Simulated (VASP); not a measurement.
# CuSb (Imm2) in VASP: single point with r2SCAN

Aim: the single point of CuSb with r2SCAN.

Everything below comes from runs of VASP 6.6.1. Logs are shortened: lines on timing, memory, paths and dates and some standing lists are left out, and cuts for length are marked.

### Step 1. The cell of the first run

Symmetry: Imm2, No. 44, orthorhombic system. The conventional cell has a = 4.101 Å, b = 4.101 Å, c = 5.800 Å, α = 90.00°, β = 90.00°, γ = 90.00°. Within 3.2 Å of Cu (site symmetry mm2) lie 4 Sb at 2.40 to 2.63 Å. Within 3.2 Å of Sb (site symmetry mm2) lie 4 Cu at 2.40 to 2.63 Å.

### Step 2. Single point, r2SCAN (atom 2 (Sb) moved 0.2 Å along x)

Contents of POSCAR:

```
CuSb
1.0
    0.0000000000      2.9001448414      2.9001448414
    2.9001448414      0.0000000000      2.9001448414
    2.9001448414      2.9001448414      0.0000000000
Cu Sb
1 1
Direct
    0.0000000000      0.0000000000      0.0000000000
    0.2155189635      0.2844810365      0.2844810365
```

Contents of INCAR.step1:

```
PREC = Accurate
ENCUT = 660
ISMEAR = 0
SIGMA = 0.05
LREAL = F
LASPH = T
NELM = 120
NBANDS = 15
GGA = PE
ALGO = Normal
EDIFF = 1E-5
LWAVE = T
LCHARG = F
GGA_COMPAT = F
```

Contents of INCAR.step2:

```
PREC = Accurate
ENCUT = 660
EDIFF = 1E-6
ISMEAR = 0
SIGMA = 0.05
LREAL = F
LASPH = T
NELM = 120
ALGO = Normal
ISIF = 2
LWAVE = F
LCHARG = T
METAGGA = R2SCAN
LMIXTAU = T
LELF = T
LVHAR = T
NBANDS = 15
ISTART = 1
GGA_COMPAT = F
```

Contents of KPOINTS:

```
regular mesh
0
Gamma
  10 10 10
```

Potentials or basis: VASP PAW PBE potentials, release 64 (Cu, Sb).

Command:

```
cat potpaw_PBE.64/Cu/POTCAR potpaw_PBE.64/Sb/POTCAR > POTCAR
cp INCAR.step1 INCAR
mpirun -np 1 vasp_std > vasp.out
cp INCAR.step2 INCAR
mpirun -np 1 vasp_std > vasp.out
```

OUTCAR:

```text
PREC = Accurate
   ENCUT = 660
   EDIFF = 1E-6
   ISMEAR = 0
   LREAL = F
   LASPH = T
   NELM = 120
   ISIF = 2
   METAGGA = R2SCAN
   ISTART = 1

 ion  position               nearest neighbor table
   1  0.000  0.000  0.000-   2 2.40   2 2.40   2 2.63   2 2.63
   2  0.216  0.284  0.284-   1 2.40   1 2.40   1 2.63   1 2.63

  LATTYP: Found a face centered cubic cell.
 ALAT       =     5.8002896828

  Lattice vectors:

 A1 = (   0.0000000000,   2.9001448414,   2.9001448414)
 A2 = (   2.9001448414,   0.0000000000,   2.9001448414)
 A3 = (   2.9001448414,   2.9001448414,   0.0000000000)

Analysis of symmetry for initial positions (statically):
=====================================================================
 Subroutine PRICEL returns:
 Original cell was already a primitive cell.

 Routine SETGRP: Setting up the symmetry group for a
 face centered cubic supercell.

 Subroutine GETGRP returns: Found  4 space group operations
 (whereof  4 operations were pure point group operations)
 out of a pool of 48 trial point group operations.

The static configuration has the point symmetry C_2v.

Analysis of symmetry for dynamics (positions and initial velocities):
=====================================================================
 Subroutine PRICEL returns:
 Original cell was already a primitive cell.

 Routine SETGRP: Setting up the symmetry group for a
 face centered cubic supercell.

 Subroutine GETGRP returns: Found  4 space group operations
 (whereof  4 operations were pure point group operations)
 out of a pool of 48 trial point group operations.

The dynamic configuration has the point symmetry C_2v.

 Subroutine INISYM returns: Found  4 space group operations
 (whereof  4 operations are pure point group operations),
 and found     1 'primitive' translations

----------------------------------------------------------------------------------------

                                     Primitive cell

  volume of cell :      48.7853

  direct lattice vectors                    reciprocal lattice vectors
     0.000000000  2.900144841  2.900144841    -0.172405182  0.172405182  0.172405182
     2.900144841  0.000000000  2.900144841     0.172405182 -0.172405182  0.172405182
     2.900144841  2.900144841  0.000000000     0.172405182  0.172405182 -0.172405182

  length of vectors
     4.101424168  4.101424168  4.101424168     0.298614535  0.298614535  0.298614535

  position of ions in fractional coordinates (direct lattice)
     0.000000000  0.000000000  0.000000000
     0.215518964  0.284481036  0.284481036

  ion indices of the primitive-cell ions
   primitive index   ion index
                 1           1
                 2           2

----------------------------------------------------------------------------------------

 KPOINTS: regular mesh

Automatic generation of k-mesh.
 Grid dimensions read from file:
 generate k-points for:   10   10   10

 Generating k-lattice:

  Cartesian coordinates                     Fractional coordinates (reciprocal lattice)
    -0.017240518  0.017240518  0.017240518     0.100000000  0.000000000  0.000000000
     0.017240518 -0.017240518  0.017240518     0.000000000  0.100000000  0.000000000
     0.017240518  0.017240518 -0.017240518     0.000000000  0.000000000  0.100000000

  Length of vectors
     0.029861454  0.029861454  0.029861454

  Shift w.r.t. Gamma in fractional coordinates (k-lattice)
     0.000000000  0.000000000  0.000000000

 Subroutine IBZKPT returns following result:
 ===========================================

 Found    171 irreducible k-points:

 Following reciprocal coordinates:
            Coordinates               Weight
  0.000000  0.000000  0.000000      1.000000
  0.100000  0.000000  0.000000      4.000000
  0.000000  0.100000  0.000000      4.000000
  0.200000  0.000000  0.000000      4.000000
  0.000000  0.200000  0.000000      4.000000
  0.300000  0.000000  0.000000      4.000000
[... 16 lines left out ...]
  0.000000  0.400000  0.100000      4.000000
  0.100000  0.000000  0.400000      8.000000
 [... further k-points ...]
   k-points           NKPTS =    171   k-points in BZ     NKDIM =    171   number of bands    NBANDS=     15
   number of dos      NEDOS =    301   number of ions     NIONS =      2
   total plane-waves  NPLWV =  46656
   dimension x,y,z NGX =    36 NGY =   36 NGZ =   36
   dimension x,y,z NGXF=    72 NGYF=   72 NGZF=   72
   ions per type =               1   1
   NGX,Y,Z   is equivalent  to a cutoff of  14.59, 14.59, 14.59 a.u.
   NGXF,Y,Z  is equivalent  to a cutoff of  29.18, 29.18, 29.18 a.u.
 SYSTEM =  unknown system
   PREC   = accura    normal or accurate (medium, high low for compatibility)
   ISTART =      1    job   : 0-new  1-cont  2-samecut
   ICHARG =      0    charge: 1-file 2-atom 10-const
   ISPIN  =      1    spin polarized calculation?
   LNONCOLLINEAR =      F non collinear calculations
   LSORBIT =      F    spin-orbit coupling
   LASPH  =      T    aspherical Exc in radial PAW
   ENCUT  =  660.0 eV  48.51 Ry    6.96 a.u.   8.59  8.59  8.59*2*pi/ulx,y,z
   NELM   =    120;   NELMIN=  2; NELMDL=  0     # of ELM steps
   EDIFF  = 0.1E-05   stopping-criterion for ELM
   LREAL  =      F    real-space projection
   EDIFFG = 0.1E-04   stopping-criterion for IOM
   NSW    =      0    number of steps for IOM
   IBRION =     -1    ionic relax: 0-MD 1-quasi-New 2-CG
   NFREE  =      0    steps in history (QN), initial steepest desc. (CG)
   ISIF   =      2    stress and relaxation
   ISYM   =      2    0-nonsym 1-usesym 2-fastsym
   POTIM  = 0.5000    time-step for ionic-motion
   TEBEG  =    0.0;   TEEND  =   0.0 temperature during run
   PSTRESS=    0.0 pullay stress
   NELECT =      16.0000    total number of electrons
   NUPDOWN=      -1.0000    fix difference up-down
   EMIN   =  10.00;   EMAX   =-10.00  energy-range for DOS
   EFERMI =   0.00;   METHOD = LEGACY
   ISMEAR =     0;   SIGMA  =   0.05  broadening in eV -4-tet -1-fermi 0-gaus
   EFERMI_NEDOS =   21; number of points for ismear=-14 and -15
   IALGO  =     38    algorithm
   IMIX   =      4    mixing-type and parameters
     AMIX     =   0.40;   BMIX     =  1.00
     AMIX_MAG =   1.60;   BMIX_MAG =  1.00
  volume/ion in A,a.u.               =      24.39       164.61
  Fermi-wavevector in a.u.,A,eV,Ry     =   1.128977  2.133457 17.341841  1.274589
  Thomas-Fermi vector in A             =   2.265669
   LORBIT       =      0    0 simple, 1 ext, 2 COOP (PROOUT), +10 PAW based schemes
   METAGGA = R2SCAN    functional components
   LHFCALC =     F    Hartree Fock is set to
   AEXX    =    0.0000 exact exchange contribution
   IVDW    =     0    specifies the selected vdW correction
   LEPSILON=     F    determine dielectric tensor
   LRPA    =     F    only Hartree local field effects (RPA)
 non-spin polarized calculation
 Gauss-broadening in eV      SIGMA  =   0.05
  energy-cutoff  :      660.00
  volume of cell :       48.79
 maximum number of plane-waves:      1901
 NGX is ok and might be reduce to    36
   NGX = 17   NGY = 17   NGZ = 17

 number of electron      16.0000008 magnetization

 Free energy of the ion-electron system (eV)
  ---------------------------------------------------
  ext. energy  EPLUGINS =         0.00000000
  ---------------------------------------------------
  free energy    TOTEN  =       -35.73405781 eV

  energy without entropy =      -35.73273854  energy(sigma->0) =      -35.73339818

 E-fermi :   4.9378     XC(G=0): -10.1885

 val. band max:        4.9305947213   @ k =   0.0000   0.3000   0.3000
 cond. band min:       4.9435396659   @ k =   0.4000   0.2000   0.1000
 fundamental gap:      0.0129449445
 Fermi energy:         4.9377554944

 k-point     1 :       0.0000    0.0000    0.0000
  band No.  band energies     occupation
      1      -6.2062      2.00000
      2       0.9886      2.00000
      3       1.1043      2.00000
      4       1.3406      2.00000
      5       1.8005      2.00000
      6       1.8674      2.00000
      7       7.4138      0.00000
      8       7.7005      0.00000
      9       7.7171      0.00000
     10      10.3072      0.00000
     11      10.9638      0.00000
     12      11.0701      0.00000
     13      11.3444      0.00000
     14      14.2564      0.00000
     15      16.4441      0.00000

 k-point     2 :       0.1000    0.0000    0.0000
  band No.  band energies     occupation
      1      -6.1002      2.00000
      2       1.0042      2.00000
      3       1.0895      2.00000
      4       1.3195      2.00000
      5       1.7969      2.00000
      6       1.8695      2.00000
      7       6.5791      0.00000
      8       7.2156      0.00000
      9       7.5400      0.00000
     10      10.4292      0.00000
     11      11.2243      0.00000
     12      11.6100      0.00000
     13      11.6744      0.00000
     14      14.9276      0.00000
     15      15.6733      0.00000

 k-point     3 :       0.0000    0.1000    0.0000
  band No.  band energies     occupation
      1      -6.0952      2.00000
      2       0.9599      2.00000
      3       1.1204      2.00000
      4       1.3527      2.00000
      5       1.7973      2.00000
      6       1.8579      2.00000
      7       6.3950      0.00000
      8       7.3743      0.00000
      9       7.5133      0.00000
     10      10.4785      0.00000
     11      11.2146      0.00000
     12      11.4407      0.00000
     13      11.9079      0.00000
     14      14.8815      0.00000
     15      15.6002      0.00000
[... 343 lines left out ...]
 k-point    23 :       0.0000    0.4000    0.1000
  band No.  band energies     occupation
      1      -4.8979      2.00000
      2       0.4149      2.00000
      3       1.2862      2.00000
      4       1.4160      2.00000
      5       1.7972      2.00000
      6       1.8648      2.00000
      7       2.4790      2.00000
      8       5.5946      0.00000
      9       5.9586      0.00000
     10      10.2413      0.00000
     11      11.8544      0.00000
     12      12.2630      0.00000
     13      13.9266      0.00000
     14      15.5241      0.00000
     15      17.4049      0.00000

 k-point    24 :       0.1000    0.0000    0.4000
  band No.  band energies     occupation
      1      -4.8864      2.00000
      2       0.4026      2.00000
      3       1.3602      2.00000
      4       1.3903      2.00000
      5       1.7842      2.00000
      6       1.8470      2.00000
      7       2.4266      2.00000
      8       5.6072      0.00000
      9       6.0123      0.00000
     10      10.3113      0.00000
     11      11.2371      0.00000
     12      12.7630      0.00000
     13      14.0997      0.00000
     14      15.3905      0.00000
     15      17.4157      0.00000

 [... further k-points ...]

------------------------ aborting loop because EDIFF is reached ----------------------------------------

  FORCE on cell =-STRESS in cart. coord.  units (eV):
  Direction    XX          YY          ZZ          XY          YZ          ZX
  --------------------------------------------------------------------------------------
  -------------------------------------------------------------------------------------
  Total       -0.0302835      0.5548518      0.5548518      0.0000000     -1.9334440      0.0000000
  in kB       -0.9945532     18.2221030     18.2221030      0.0000000    -63.4969860      0.0000000
  external PRESSURE =      11.8165509 kB  Pullay stress =       0.0000000 kB

 VOLUME and BASIS-vectors are now :
 -----------------------------------------------------------------------------
  energy-cutoff  :      660.00
  volume of cell :       48.79
      direct lattice vectors                 reciprocal lattice vectors
     0.000000000  2.900144841  2.900144841    -0.172405182  0.172405182  0.172405182
     2.900144841  0.000000000  2.900144841     0.172405182 -0.172405182  0.172405182
     2.900144841  2.900144841  0.000000000     0.172405182  0.172405182 -0.172405182

 POSITION                                       TOTAL-FORCE (eV/Angst)
 -----------------------------------------------------------------------------------
      0.00000      0.00000      0.00000         1.205534      0.000000      0.000000
      1.65007      1.45007      1.45007        -1.205534     -0.000000     -0.000000
 -----------------------------------------------------------------------------------
    total drift:                               -0.001259      0.000000      0.000000

  FREE ENERGIE OF THE ION-ELECTRON SYSTEM (eV)
  ---------------------------------------------------
  free  energy   TOTEN  =       -35.7340578126 eV

  energy  without entropy=      -35.7327385421  energy(sigma->0) =      -35.73339818
```

Wall time 4.9 min (1 thread of Intel Xeon 6975P-C (Granite Rapids), shared host); peak memory 0.35 GiB.

What came out:

```yaml
Free_energy: -35.7341 eV
Pressure: 1.2 GPa
Largest_force: 1.206 eV/Å
Band_gap_on_the_k_mesh: zero (bands 8 and 9 overlap by 4.10 eV)
```

Forces in eV/Å, atoms in the order of the input:
```
Cu   1.206  0.000  0.000
Sb  -1.206  0.000  0.000
```

Levels at points of the mesh, in eV from the Fermi level:
```csv
k point,band 6,band 7,band 8,band 9,band 10,band 11
"(0.00, 0.00, 0.00)",-3.07,2.48,2.76,2.78,5.37,6.03
"(0.50, 0.00, 0.00)",-3.00,-2.83,1.00,1.57,4.52,6.34
"(0.00, 0.50, 0.00)",-3.06,-3.01,0.86,1.36,4.72,6.48
"(0.50, 0.50, 0.00)",-3.00,-2.69,-0.89,-0.84,3.75,3.99
"(0.00, 0.50, 0.50)",-2.97,-2.70,-0.96,-0.89,3.68,4.15
```

Caveat: the cell differs from its parent crystal (atom 2 (Sb) moved 0.2 Å along x); the PAW data sets were made with another functional, which shifts forces and pressure a little; spin-orbit coupling is left out, which moves the levels of the heavy elements.
